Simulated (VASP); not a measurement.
# Si (P-4m2) in VASP: a series of runs

Si is run at these levels: LDA; tasks: single point.

Program: VASP 6.6.1. These are calculated values, not measurements. Logs are shortened: lines on timing, memory, paths and dates and some standing lists are left out, and cuts for length are marked.

## Step 1: The cell of the first run

The structure is tetragonal, space group P-4m2 (No. 115). Conventional cell: a = 3.820 Å, b = 3.820 Å, c = 5.149 Å, α = 90.00°, β = 90.00°, γ = 90.00°. Within 3.0 Å of Si (site symmetry 2mm) lie 4 Si at 2.27 to 2.34 Å. Within 3.1 Å of Si (site symmetry -4m2) lie 4 Si at 2.34 Å. Within 3.0 Å of Si (site symmetry -4m2) lie 4 Si at 2.27 Å.

## Step 2: Single point, LDA (atoms displaced along a vibrational mode, the cell strained)

INCAR

```
SYSTEM = Si
ALGO = Normal
EDIFF = 1E-6
ENCUT = 520
GGA = CA
ISIF = 2
ISMEAR = 0
LASPH = .TRUE.
LCHARG = .FALSE.
LREAL = .FALSE.
LWAVE = .FALSE.
NBANDS = 16
NELM = 60
PREC = Accurate
SIGMA = 0.05
```

KPOINTS

```
k-points
0
G
  10 10 6
  0 0 0
```

POSCAR

```
Si
1.0
    0.0000000000     -2.7007989451     -2.7007989451
    0.0000000000      2.7007989451     -2.7007989451
    5.1493432687      0.0000000000      0.0000000000
Si
4
Direct
    0.5000000000      0.5000000000     -0.0122186067
    0.0000000000      0.0000000000      0.5122186067
    0.0000000000      0.5000000000      0.2500000000
    0.5000000000      0.0000000000      0.7500000000
```

Potentials or basis: VASP PAW LDA potentials, release 64 (Si).

Command:

```sh
cat potpaw_LDA.64/Si/POTCAR > POTCAR
mpirun -np 1 vasp_std > vasp.out
```

OUTCAR:

```text
SYSTEM = Si
   EDIFF = 1E-6
   ENCUT = 520
   GGA = CA
   ISIF = 2
   ISMEAR = 0
   LASPH = .TRUE.
   LREAL = .FALSE.
   NELM = 60
   PREC = Accurate

 ion  position               nearest neighbor table
   1  0.500  0.500  0.988-   4 2.27   4 2.27   3 2.34   3 2.34
   2  0.000  0.000  0.512-   4 2.27   4 2.27   3 2.34   3 2.34
   3  0.000  0.500  0.250-   1 2.34   2 2.34   2 2.34   1 2.34
   4  0.500  0.000  0.750-   1 2.27   2 2.27   1 2.27   2 2.27

  LATTYP: Found a simple tetragonal cell.
 ALAT       =     3.8195064974
 C/A-ratio  =     1.3481697890

  Lattice vectors:

 A1 = (   0.0000000000,  -2.7007989451,  -2.7007989451)
 A2 = (   0.0000000000,   2.7007989451,  -2.7007989451)
 A3 = (   5.1493432687,   0.0000000000,   0.0000000000)

Analysis of symmetry for initial positions (statically):
=====================================================================
 Subroutine PRICEL returns:
 Original cell was already a primitive cell.

 Routine SETGRP: Setting up the symmetry group for a
 simple tetragonal supercell.

 Subroutine GETGRP returns: Found  8 space group operations
 (whereof  4 operations were pure point group operations)
 out of a pool of 16 trial point group operations.

The static configuration has the point symmetry C_2v.
 The point group associated with its full space group is D_2d.

Analysis of symmetry for dynamics (positions and initial velocities):
=====================================================================
 Subroutine PRICEL returns:
 Original cell was already a primitive cell.

 Routine SETGRP: Setting up the symmetry group for a
 simple tetragonal supercell.

 Subroutine GETGRP returns: Found  8 space group operations
 (whereof  4 operations were pure point group operations)
 out of a pool of 16 trial point group operations.

The dynamic configuration has the point symmetry C_2v.
 The point group associated with its full space group is D_2d.

 Subroutine INISYM returns: Found  8 space group operations
 (whereof  4 operations are pure point group operations),
 and found     1 'primitive' translations

----------------------------------------------------------------------------------------

                                     Primitive cell

  volume of cell :      75.1219

  direct lattice vectors                    reciprocal lattice vectors
     0.000000000 -2.700798945 -2.700798945     0.000000000 -0.185130404 -0.185130404
     0.000000000  2.700798945 -2.700798945     0.000000000  0.185130404 -0.185130404
     5.149343269  0.000000000  0.000000000     0.194199522  0.000000000  0.000000000

  length of vectors
     3.819506497  3.819506497  5.149343269     0.261813928  0.261813928  0.194199522

  position of ions in fractional coordinates (direct lattice)
     0.500000000  0.500000000  0.987781393
     0.000000000  0.000000000  0.512218607
     0.000000000  0.500000000  0.250000000
     0.500000000  0.000000000  0.750000000

  ion indices of the primitive-cell ions
   primitive index   ion index
                 1           1
                 2           2
                 3           3
                 4           4

----------------------------------------------------------------------------------------

 KPOINTS: k-points

Automatic generation of k-mesh.
 Grid dimensions read from file:
 generate k-points for:   10   10    6

 Generating k-lattice:

  Cartesian coordinates                     Fractional coordinates (reciprocal lattice)
     0.000000000 -0.018513040 -0.018513040     0.100000000  0.000000000  0.000000000
     0.000000000  0.018513040 -0.018513040     0.000000000  0.100000000  0.000000000
     0.032366587  0.000000000  0.000000000     0.000000000  0.000000000  0.166666667

  Length of vectors
     0.026181393  0.026181393  0.032366587

  Shift w.r.t. Gamma in fractional coordinates (k-lattice)
     0.000000000  0.000000000  0.000000000

 Subroutine IBZKPT returns following result:
 ===========================================

 Found     84 irreducible k-points:

 Following reciprocal coordinates:
            Coordinates               Weight
  0.000000  0.000000  0.000000      1.000000
  0.100000  0.000000  0.000000      4.000000
  0.200000  0.000000  0.000000      4.000000
  0.300000  0.000000  0.000000      4.000000
  0.400000  0.000000  0.000000      4.000000
  0.500000  0.000000  0.000000      2.000000
[... 16 lines left out ...]
  0.100000  0.000000  0.166667      8.000000
  0.200000  0.000000  0.166667      8.000000
 [... further k-points ...]
   k-points           NKPTS =     84   k-points in BZ     NKDIM =     84   number of bands    NBANDS=     16
   number of dos      NEDOS =    301   number of ions     NIONS =      4
   total plane-waves  NPLWV =  31360
   dimension x,y,z NGX =    28 NGY =   28 NGZ =   40
   dimension x,y,z NGXF=    56 NGYF=   56 NGZF=   80
   ions per type =               4
   NGX,Y,Z   is equivalent  to a cutoff of  12.19, 12.19, 12.91 a.u.
[... 67 lines left out ...]
  band No.  band energies     occupation
      1      -5.9811      2.00000
      2      -1.3691      2.00000
      3      -1.3649      2.00000
      4       3.1384      2.00000
      5       3.1384      2.00000
      6       6.3569      1.99948
[... 8 lines left out ...]
     15      13.7256      0.00000
     16      14.3917      0.00000

 k-point     2 :       0.1000    0.0000    0.0000
  band No.  band energies     occupation
      1      -5.8914      2.00000
      2      -1.4287      2.00000
      3      -1.2722      2.00000
      4       2.6686      2.00000
      5       3.2105      2.00000
      6       5.6614      2.00000
[... 8 lines left out ...]
     15      13.3166      0.00000
     16      14.3087      0.00000

 k-point     3 :       0.2000    0.0000    0.0000
  band No.  band energies     occupation
      1      -5.6242      2.00000
      2      -1.6884      2.00000
      3      -0.9886      2.00000
      4       2.0001      2.00000
      5       3.4233      2.00000
      6       4.4067      2.00000
[... 8 lines left out ...]
     15      12.6682      0.00000
     16      14.0285      0.00000

 k-point     4 :       0.3000    0.0000    0.0000
  band No.  band energies     occupation
      1      -5.1859      2.00000
      2      -2.2520      2.00000
      3      -0.5183      2.00000
      4       1.7599      2.00000
      5       3.1458      2.00000
      6       3.7637      2.00000
[... 8 lines left out ...]
     15      12.2859      0.00000
     16      13.4685      0.00000

 k-point     5 :       0.4000    0.0000    0.0000
  band No.  band energies     occupation
      1      -4.5914      2.00000
      2      -3.0279      2.00000
      3       0.1347      2.00000
      4       1.8533      2.00000
      5       2.1424      2.00000
      6       3.4265      2.00000
[... 8 lines left out ...]
     15      12.4826      0.00000
     16      12.6020      0.00000

 k-point     6 :       0.5000    0.0000    0.0000
  band No.  band energies     occupation
      1      -3.9683      2.00000
      2      -3.7314      2.00000
      3       0.9441      2.00000
      4       0.9797      2.00000
      5       2.5162      2.00000
      6       2.7259      2.00000
[... 8 lines left out ...]
     15      12.6060      0.00000
     16      12.6272      0.00000
[... 267 lines left out ...]
 k-point    21 :       0.5000    0.5000    0.0000
  band No.  band energies     occupation
      1      -1.8864      2.00000
      2      -1.6973      2.00000
      3      -1.6973      2.00000
      4      -1.4945      2.00000
      5       3.4772      2.00000
      6       3.5664      2.00000
[... 8 lines left out ...]
     15      16.5710      0.00000
     16      16.6742      0.00000

 k-point    22 :       0.0000    0.0000    0.1667
  band No.  band energies     occupation
      1      -5.8478      2.00000
      2      -2.6885      2.00000
      3       0.0912      2.00000
      4       3.2560      2.00000
      5       3.2560      2.00000
      6       5.8832      2.00000
[... 8 lines left out ...]
     15      13.8710      0.00000
     16      13.9387      0.00000

 k-point    23 :       0.1000    0.0000    0.1667
  band No.  band energies     occupation
      1      -5.7589      2.00000
      2      -2.6363      2.00000
      3       0.0263      2.00000
      4       2.8409      2.00000
      5       3.3266      2.00000
      6       4.8679      2.00000
[... 8 lines left out ...]
     15      13.5310      0.00000
     16      13.8517      0.00000

 k-point    24 :       0.2000    0.0000    0.1667
  band No.  band energies     occupation
      1      -5.4943      2.00000
      2      -2.5274      2.00000
      3      -0.2282      2.00000
      4       2.3443      2.00000
      5       3.5339      2.00000
      6       3.5951      2.00000
[... 8 lines left out ...]
     15      13.0192      0.00000
     16      13.6026      0.00000

 [... further k-points ...]

------------------------ aborting loop because EDIFF is reached ----------------------------------------

  FORCE on cell =-STRESS in cart. coord.  units (eV):
  Direction    XX          YY          ZZ          XY          YZ          ZX
  --------------------------------------------------------------------------------------
  -------------------------------------------------------------------------------------
  Total        3.5684559      1.9272150      1.9272150      0.0000000      0.0000000      0.0000000
  in kB       76.1069928     41.1030833     41.1030833      0.0000000      0.0000000      0.0000000
  external PRESSURE =      52.7710531 kB  Pullay stress =       0.0000000 kB

 VOLUME and BASIS-vectors are now :
 -----------------------------------------------------------------------------
  energy-cutoff  :      520.00
  volume of cell :       75.12
      direct lattice vectors                 reciprocal lattice vectors
     0.000000000 -2.700798945 -2.700798945     0.000000000 -0.185130404 -0.185130404
     0.000000000  2.700798945 -2.700798945     0.000000000  0.185130404 -0.185130404
     5.149343269  0.000000000  0.000000000     0.194199522  0.000000000  0.000000000

 POSITION                                       TOTAL-FORCE (eV/Angst)
 -----------------------------------------------------------------------------------
      5.08643      0.00000     -2.70080         1.132652     -0.000000      0.000000
      2.63759      0.00000      0.00000        -1.132652      0.000000     -0.000000
      1.28734      1.35040     -1.35040         0.000000     -0.000000      0.000000
      3.86201     -1.35040     -1.35040         0.000000     -0.000000      0.000000
 -----------------------------------------------------------------------------------
    total drift:                                0.000000      0.000000     -0.000000

  FREE ENERGIE OF THE ION-ELECTRON SYSTEM (eV)
  ---------------------------------------------------
  free  energy   TOTEN  =       -23.6778052041 eV

  energy  without entropy=      -23.6777191259  energy(sigma->0) =      -23.67776217
```

Run time: 31 s. Hardware: 1 thread of AMD EPYC 9R45 (Zen 5), shared host; peak memory 0.16 GiB.

Results:

```yaml
Free_energy: -23.6778 eV
Pressure: 5.3 GPa
Largest_force: 1.133 eV/Å
Band_gap_on_the_k_mesh: 0.07 eV
```

Forces on the atoms (eV/Å):
```
Si   1.133  0.000  0.000
Si  -1.133  0.000  0.000
Si   0.000  0.000  0.000
Si   0.000  0.000  0.000
```

Stress tensor (GPa, compression positive):
```
7.61 0.00 0.00
0.00 4.11 0.00
0.00 0.00 4.11
```

Levels at points of the mesh, in eV from the valence-band top:
```tsv
k point	band 6	band 7	band 8	band 9	band 10	band 11
(0.00, 0.00, 0.00)	-0.10	-0.10	0.00	0.20	0.39	2.47
(0.50, 0.00, 0.00)	-3.73	-1.91	-1.45	1.89	2.26	4.80
(0.50, 0.50, 0.00)	-2.89	-2.89	-2.80	0.32	0.61	0.61
(0.00, 0.00, 0.50)	-2.49	-1.95	-1.95	0.59	0.79	3.03
(0.50, 0.00, 0.50)	-1.24	-1.06	-0.99	1.49	1.59	2.90
(0.50, 0.50, 0.50)	-4.18	-4.18	-4.13	4.39	4.58	4.58
```

Caveat: the cell differs from its parent crystal (atoms displaced along a vibrational mode, the cell strained); the cell stands under pressure; forces of over 1 eV/Å act on the atoms, so gaps and moduli don't describe the material at rest.

## Step 3: Single point, LDA (atoms displaced along a vibrational mode, the cell strained)

INCAR

```
SYSTEM = Si
ALGO     = Normal         ! electronic algorithm
EDIFF    = 1E-7           ! SCF threshold, eV
ENCUT    = 520            ! plane-wave cutoff, eV
GGA      = CA             ! functional
ISIF     = 2              ! what is computed and relaxed
ISMEAR   = 0              ! smearing method
LASPH    = .True.         ! aspherical terms in the spheres
LCHARG   = .True.         ! write CHGCAR
LELF     = .True.         ! ELF
LREAL    = .False.        ! projectors in reciprocal space
LVHAR    = .True.       
LWAVE    = .False.        ! write WAVECAR
NBANDS   = 16             ! bands
NELM     = 80             ! most SCF steps
PREC     = Accurate       ! precision mode
SIGMA    = 0.05           ! smearing width, eV
```

KPOINTS

```
k-points
0
Gamma
  10 10 6
  0 0 0
```

Changes to POSCAR since step 2:

```diff
@@ -8,4 +8,4 @@
 Direct
-    0.5000000000      0.5000000000     -0.0122186067
-    0.0000000000      0.0000000000      0.5122186067
+    0.5000000000      0.5000000000     -0.0183279100
+    0.0000000000      0.0000000000      0.5183279100
     0.0000000000      0.5000000000      0.2500000000
```

Potentials or basis: VASP PAW LDA potentials, release 64 (Si).

Command:

```sh
cat potpaw_LDA.64/Si/POTCAR > POTCAR
mpirun -np 1 vasp_std > vasp.out
```

Run time: 38 s. Hardware: 1 thread of AMD EPYC 9R45 (Zen 5), shared host; peak memory 0.16 GiB.

The run converged. Its results:

| Quantity | Value |
| --- | --- |
| Free energy | -23.5890 eV |
| Pressure | 5.5 GPa |
| Largest force | 1.689 eV/Å |
| Band gap on the k mesh | 0.15 eV (least direct gap 0.26 eV) |

Forces in eV/Å, atoms in the order of the input:
```
Si   1.689  0.000  0.000
Si  -1.689  0.000  0.000
Si   0.000  0.000  0.000
Si   0.000  0.000  0.000
```

Stress tensor (GPa, compression positive):
```
7.33 0.00 0.00
0.00 4.56 0.00
0.00 0.00 4.56
```

Levels at points of the mesh, in eV from the valence-band top:
```
           k point  band 4  band 5  band 6  band 7  band 8  band 9  band 10  band 11  band 12  band 13
(0.00, 0.00, 0.00)   -3.28   -3.28   -0.04    0.00    0.00    0.26     0.54     2.58     2.69     2.69
(0.50, 0.00, 0.00)   -5.39   -3.90   -3.59   -1.96   -1.28    1.86     2.40     4.83     4.99     5.36
(0.50, 0.50, 0.00)   -7.79   -2.94   -2.80   -2.80   -2.68    0.25     0.68     0.68     1.09     9.77
(0.00, 0.00, 0.50)   -3.14   -2.56   -2.56   -1.75   -1.75    0.59     0.88     3.08     3.35     5.81
(0.50, 0.00, 0.50)   -7.05   -1.82   -1.05   -0.99   -0.89    1.51     1.67     2.89     3.34     3.48
(0.50, 0.50, 0.50)   -7.49   -4.21   -4.09   -4.09   -4.03    4.38     4.67     4.67     4.91     5.50
```

Caveat: the cell differs from its parent crystal (atoms displaced along a vibrational mode, the cell strained); the cell stands under pressure; forces of over 1 eV/Å act on the atoms, so gaps and moduli don't describe the material at rest. A k mesh can miss the band edges.

## Step 4: Single point, LDA (atoms displaced along a vibrational mode, the cell strained)

INCAR

```
SYSTEM = Si
PREC = Accurate
ENCUT = 520
EDIFF = 1E-7
ISMEAR = 0
SIGMA = 0.05
LREAL = .FALSE.
LASPH = .TRUE.
NELM = 80
ALGO = Normal
ISIF = 2
LWAVE = .FALSE.
LCHARG = .TRUE.
LELF = .TRUE.
LVHAR = .TRUE.
NBANDS = 16
```

KPOINTS

```
Automatic mesh
0
G
  10 10 6
  0 0 0
```

POSCAR

```
Si
1.0
    0.0000000000     -2.7007989451     -2.7007989451
    0.0000000000      2.7007989451     -2.7007989451
    5.2757406594      0.0000000000      0.0000000000
Si
4
Direct
    0.5000000000      0.5000000000     -0.0244372133
    0.0000000000      0.0000000000      0.5244372133
    0.0000000000      0.5000000000      0.2500000000
    0.5000000000      0.0000000000      0.7500000000
```

Command:

```sh
cat potpaw_LDA.64/Si/POTCAR > POTCAR
mpirun -np 1 vasp_std > vasp.out
```

It took 52 s on 1 thread of AMD EPYC 9R45 (Zen 5), shared host; peak memory 0.16 GiB.

It converged, with:

- Free energy: -23.5247 eV
- Pressure: 3.2 GPa
- Largest force: 2.237 eV/Å
- Band gap on the k mesh: zero (bands 8 and 9 overlap by 0.03 eV)

Forces in eV/Å, atoms in the order of the input:
```
Si   2.237  0.000  0.000
Si  -2.237  0.000  0.000
Si   0.000  0.000  0.000
Si   0.000  0.000  0.000
```

Stress tensor (GPa, compression positive):
```
3.30 0.00 0.00
0.00 3.14 0.00
0.00 0.00 3.14
```

Levels at points of the mesh, in eV from the Fermi level:
```tsv
k point	band 4	band 5	band 6	band 7	band 8	band 9	band 10	band 11	band 12	band 13
(0.00, 0.00, 0.00)	-3.26	-3.26	-0.22	-0.01	-0.01	0.31	0.53	2.55	2.55	2.58
(0.50, 0.00, 0.00)	-5.50	-4.04	-3.63	-2.05	-1.12	1.77	2.52	4.61	4.86	5.07
(0.50, 0.50, 0.00)	-7.66	-3.09	-2.90	-2.90	-2.73	-0.05	0.55	0.55	1.11	9.64
(0.00, 0.00, 0.50)	-3.30	-2.67	-2.67	-1.58	-1.58	0.53	0.94	2.93	3.29	5.54
(0.50, 0.00, 0.50)	-6.98	-1.94	-1.19	-1.07	-0.90	1.39	1.47	2.82	3.12	3.41
(0.50, 0.50, 0.50)	-7.38	-4.22	-4.06	-4.06	-4.01	3.96	4.37	4.37	4.69	5.00
```

Caveat: the cell differs from its parent crystal (atoms displaced along a vibrational mode, the cell strained); the cell stands under pressure; semilocal functionals underestimate gaps, and a narrow one can read as zero; forces of over 1 eV/Å act on the atoms, so gaps and moduli don't describe the material at rest.

## Step 5: The runs side by side

| cell | gap on the mesh (eV) | pressure (GPa) | largest force (eV/Å) |
| --- | --- | --- | --- |
| a = 3.820, b = 3.820, c = 5.149 Å, 4 atoms, atomic positions A | 0.07 | 5.3 | 1.13 |
| a = 3.820, b = 3.820, c = 5.149 Å, 4 atoms, atomic positions B | 0.15 | 5.5 | 1.69 |
| a = 3.820, b = 3.820, c = 5.276 Å, 4 atoms, atomic positions C | none | 3.2 | 2.24 |

Alike in all rows: task single point; level LDA; potentials or basis VASP PAW LDA potentials, release 64 (Si); no spin polarisation; k mesh 10 × 10 × 6; cutoff (eV) 520; smearing gaussian 0.05 eV.

Caveats: the cell stands under pressure; forces of over 1 eV/Å act on the atoms, so gaps and moduli don't describe the material at rest; semilocal functionals underestimate gaps, and a narrow one can read as zero (at least some runs).

Absolute energies hang on the potentials; compare differences alone.
